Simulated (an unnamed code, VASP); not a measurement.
## One calculation of GaSb, two programs

```
Ga Sb
1.0
     0.05093    3.09132    3.09132
     3.09132    0.05093    3.09132
     3.09132    3.09132    0.05093
Ga Sb
1 1
Direct
  0.00115 0.00115 0.00115
  0.24885 0.24885 0.24885
```

Change from the starting cell: strained cell.

Alike in both runs: functional PBEsol; k mesh 12 × 12 × 12; occupations gaussian, width 0.1 eV; no spin polarisation.

The unnamed code relaxed the structure, and its values are those at the end. VASP's run is a single point on that final structure, the one shown.

```csv
,VASP,unnamed code
version,VASP 6.6.1,unnamed code
potentials or method,"VASP PAW PBE potentials, release 64 (Ga_d, Sb), cutoff 500 eV","scalar-relativistic, plane waves, PAW"
valence electrons in the cell,18,28
```

```tsv
	VASP	unnamed code	unnamed code less VASP
gap on the k mesh at the Fermi level (eV)	none	none	-
pressure (GPa)	-0.4	-0.5	-0.09
```

VASP's potentials were made for PBE, not for PBEsol. A gap of «none» marks a metal or a gap that the smearing closes. The functional is the same, so the differences come from potentials, cutoffs and numerics. VASP's potentials hold 18 valence electrons a cell and the unnamed code's 28, so a difference there can come from the potentials and not from the codes. The unnamed code's warnings: stress scf threshold loose.

Spin-orbit coupling is off throughout.

Time and hardware:

- unnamed code: 18 s of wall time on 4 threads of an Intel Xeon Platinum 8259CL (Skylake/Cascade Lake), started by `dft run input.yaml --threads 4 --pin off --max-ram 8192MiB --backend cpu --events-out ev --progress --plain --runs-dir out`.

Each time is that of a single run on a shared host, so it is rough. The unnamed code's time covers its whole relaxation, of 4 steps. The unnamed code was a development build.
